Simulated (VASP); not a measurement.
Ni: single point with r2SCAN

Ni:

```xyz
1
Lattice="2.3967 0.0000 0.0000 -0.7989 2.2596 0.0000 -0.7989 -1.1298 1.9569" Properties=species:S:1:pos:R:3 pbc="T T T"
Ni    0.0000    0.0000    0.0000
```

This isn't the form of Ni at room conditions, which is fcc.

- Program: VASP 6.6.1
- Task: single point
- Functional: r2SCAN
- Potentials or basis: VASP PAW PBE potentials, release 64 (Ni)
- Cutoff: 660 eV
- k mesh: 15 × 15 × 15
- Occupations: fermi-dirac, width 0.1 eV
- Spin: collinear spin, ferromagnetic start
- Starting moments: [1.5] μB
- Dipole correction: no
- Further INCAR settings: ALGO = Normal; EDIFF = 1e-06; NBANDS = 15

```json
{"Pressure": "0.2 GPa", "Net moment": "0.65 μB per cell", "Site moments": "Ni +0.66 μB", "Valence electrons inside the program's atomic spheres": "Ni 9.40"}
```

Levels at points of the mesh, in eV from the Fermi level:
Spin up:
```tsv
k point	band 3	band 4	band 5	band 6	band 7	band 8
(0.00, 0.00, 0.00)	-2.74	-2.74	-1.21	-1.21	27.73	27.73
```
Spin down:
| k point | band 1 | band 2 | band 3 | band 4 | band 5 | band 6 | band 7 | band 8 | band 9 | band 10 |
| --- | --- | --- | --- | --- | --- | --- | --- | --- | --- | --- |
| (0.00, 0.00, 0.00) | -9.61 | -1.60 | -1.60 | -1.60 | -0.52 | -0.52 | 27.70 | 27.70 | 27.70 | 32.94 |

Run time: 6.7 min on 1 thread of Intel Xeon 8481C (shared host), peak memory 0.16 GiB.

Caveat: the PAW data sets were made with another functional, which shifts forces and pressure a little.
